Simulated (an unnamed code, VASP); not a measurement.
## One calculation of Ba2Os, two programs

INCAR

```
SYSTEM = Ba2Os
PREC = Accurate ; ENCUT = 600
EDIFF = 1E-6 ; ISMEAR = -1
SIGMA = 0.1 ; LREAL = .FALSE.
LASPH = .TRUE. ; NELM = 60
ALGO = Normal ; ISIF = 3
LWAVE = .FALSE. ; LCHARG = .FALSE.
GGA = PS ; IVDW = 13
IBRION = 2 ; NSW = 60
EDIFFG = -0.01
```

File KPOINTS:

```
Automatic mesh
0
G
  5 5 5
  0 0 0
```

The input POSCAR:

```
Ba2Os
1.0
    0.0000000000      4.1576432700      0.0000000000
    4.1576432700      0.0000000000      0.0000000000
    2.0788221400      2.0788221400     -7.3965566500
Os Ba
1 2
Direct
    0.0000000000      0.0000000000      0.0000000000
    0.3700000000      0.3700000000      0.2600000000
    0.6300000000      0.6300000000      0.7400000000
```

Input for the unnamed code:

```yaml
crystal:
  lattice:
    - [0.0, 4.15764327, 0.0]
    - [4.15764327, 0.0, 0.0]
    - [2.07882214, 2.07882214, -7.39655665]
  atoms:
    - { symbol: Os, position: [0.0, 0.0, 0.0] }
    - { symbol: Ba, position: [0.37, 0.37, 0.26] }
    - { symbol: Ba, position: [0.63, 0.63, 0.74] }
  symmetry: { tolerance: 0.0003 }
kpoints:
  mp_grid: { grid: [5, 5, 5], shift: [0, 0, 0] }
magnetization:
  spin_polarized: false
scf:
  occupations: { method: fermi_dirac }
  eigensolver: { kind: davidson }
hamiltonian:
  pseudopotentials: { kind: paw }
  xc: pbesol
  dispersion: d4
basis:
  ecutwfc: 420
  precision: f64
output:
  forces: true
  stress: true
  eigenvalues: true
relax:
  max_steps: 40
  cell: {}
```

Alike in both runs: task relaxation of cell and atoms; functional PBEsol; dispersion D4; k mesh 5 × 5 × 5; no spin polarisation.

```csv
,VASP,unnamed code
version,VASP 6.6.1,unnamed code
potentials or method,"VASP PAW PBE potentials, release 64 (Os, Ba_sv), cutoff 600 eV",PAW plane waves
occupations,"fermi-dirac, width 0.1 eV",fermi-dirac
valence electrons in the cell,28,36
```

The unnamed code gave:

- gap on the k mesh at the Fermi level, each at its own relaxed structure (eV): none
- relaxed volume (Å³/atom): 29.63
- relaxed cell length with the largest relative difference (Å): 3.615

Q: Which values does VASP return?

A: gap on the k mesh at the Fermi level, each at its own relaxed structure (eV): none; relaxed volume (Å³/atom): 31.02; relaxed cell length with the largest relative difference (Å): 3.679.

VASP's potentials were made for PBE, not for PBEsol. A gap of «none» marks a metal or a gap that the smearing closes. VASP's potentials hold 28 valence electrons a cell and the unnamed code's 36, so a difference there can come from the potentials and not from the codes. The unnamed code's warnings: dispersion switch in reach, structure snapped to symmetry.

Spin-orbit coupling is off throughout. Noted on VASP's run: the volume moved by over 15 %.

Cost of the runs:

|  | unnamed code | VASP |
| --- | --- | --- |
| wall time | 39 s | not given |
| run on | 1 thread | 1 core |
| processor | Arm Neoverse V2 | AMD EPYC 7571 |
| launch command | `dft run input.yaml --threads 1 --pin off --max-ram 2560MiB --backend cpu --events-out ev --progress --plain --runs-dir out` | `mpirun -np 1 vasp_std > vasp.out` |

Each time is that of a single run on a host shared with other jobs, which can slow it. The unnamed code's time covers its whole relaxation, of 9 steps. The unnamed code was a development build.
